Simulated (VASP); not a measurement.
A run of VASP 6.6.1:

File POSCAR:

```
NaCl
1.0
    0.0000000000      2.4433738950      2.4433738950
    2.4433738950      0.0000000000      2.4433738950
    2.4433738950      2.4433738950      0.0000000000
Na Cl
1 1
Direct
    0.0000000000      0.0000000000      0.0000000000
    0.5000000000      0.5000000000      0.5000000000
```

The input INCAR.step1:

```
PREC = Accurate ; ENCUT = 550
ISMEAR = 0 ; SIGMA = 0.02
LREAL = False ; LASPH = True
NELM = 120 ; NBANDS = 14
GGA = PE ; ALGO = Normal
EDIFF = 1E-5 ; LWAVE = True
LCHARG = False ; GGA_COMPAT = False
```

File INCAR.step2:

```
PREC = Accurate ; ENCUT = 550
EDIFF = 1E-6 ; ISMEAR = 0
SIGMA = 0.02 ; LREAL = False
LASPH = True ; NELM = 120
ALGO = Normal ; ISIF = 2
LWAVE = False ; LCHARG = False
METAGGA = R2SCAN ; LMIXTAU = True
NBANDS = 14 ; ISTART = 1
GGA_COMPAT = False
```

Contents of KPOINTS:

```
regular mesh
0
Gamma
  12 12 12
```

Potentials or basis: VASP PAW PBE potentials, release 64 (Na_pv, Cl).

Run with:

```console
$ cat potpaw_PBE.64/Na_pv/POTCAR potpaw_PBE.64/Cl/POTCAR > POTCAR
$ cp INCAR.step1 INCAR
$ mpirun -np 1 vasp_std > vasp.out
$ cp INCAR.step2 INCAR
$ mpirun -np 1 vasp_std > vasp.out
```

Hardware: 1 thread of Intel Xeon 8481C, on a shared host.

Problem. How long does it take, and how much memory?

Solution. Run time: 71 s on 1 thread of Intel Xeon 8481C (shared host), peak memory 0.17 GiB. Counts: k points 72.
